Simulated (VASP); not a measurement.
Wanted: the native input for a VASP 6.6.1 run.

| Quantity | Value |
| --- | --- |
| Task | single point |
| Functional | PBEsol |
| Potentials or basis | VASP PAW PBE potentials, release 64 (Lu, H) |
| Cutoff | 600 eV |
| k mesh | 12 × 12 × 12 |
| Occupations | methfessel-paxton, width 0.15 eV |
| Spin | no spin polarisation |
| Dipole correction | no |
| Further INCAR settings | ALGO = Normal; EDIFF = 1e-06; NBANDS = 20 |

The structure of LuH2 lies in POSCAR:

```
LuH2
1.0
    0.0000000000      2.5165000000      2.5165000000
    2.5165000000      0.0000000000      2.5165000000
    2.5165000000      2.5165000000      0.0000000000
Lu H
1 2
Direct
    0.0000000000      0.0000000000      0.0000000000
    0.2500000000      0.2500000000      0.2500000000
    0.7500000000      0.7500000000      0.7500000000
```

These files were run (other wordings do the same):

INCAR

```
  PREC = Accurate
  ENCUT = 600
  EDIFF = 1E-6
  ISMEAR = 1
  SIGMA = 0.15
  LREAL = False
  LASPH = True
  NELM = 120
  ALGO = Normal
  ISIF = 2
  LWAVE = False
  LCHARG = False
  GGA = PS
  NBANDS = 20
  GGA_COMPAT = False
```

KPOINTS

```
regular mesh
0
Gamma
  12 12 12
```

Potentials or basis: VASP PAW PBE potentials, release 64 (Lu, H).

The run is started by

```console
$ cat potpaw_PBE.64/Lu/POTCAR potpaw_PBE.64/H/POTCAR > POTCAR
$ mpirun -np 1 vasp_std > vasp.out
```

It gave:

```
Pressure               : -3.8 GPa
Band gap on the k mesh : zero (an odd number of electrons rules out a gap without spin polarisation)
```

Caveat: the cell stands under tension; the PAW data sets were made with another functional, which shifts forces and pressure a little; spin-orbit coupling is left out, which moves the levels of the heavy elements; an odd number of electrons without spin polarisation forces a metal; a magnetic or distorted state may lie lower.

Wall time 46 s on 1 thread of Intel Xeon 8481C, on a shared host, peak memory 0.21 GiB.
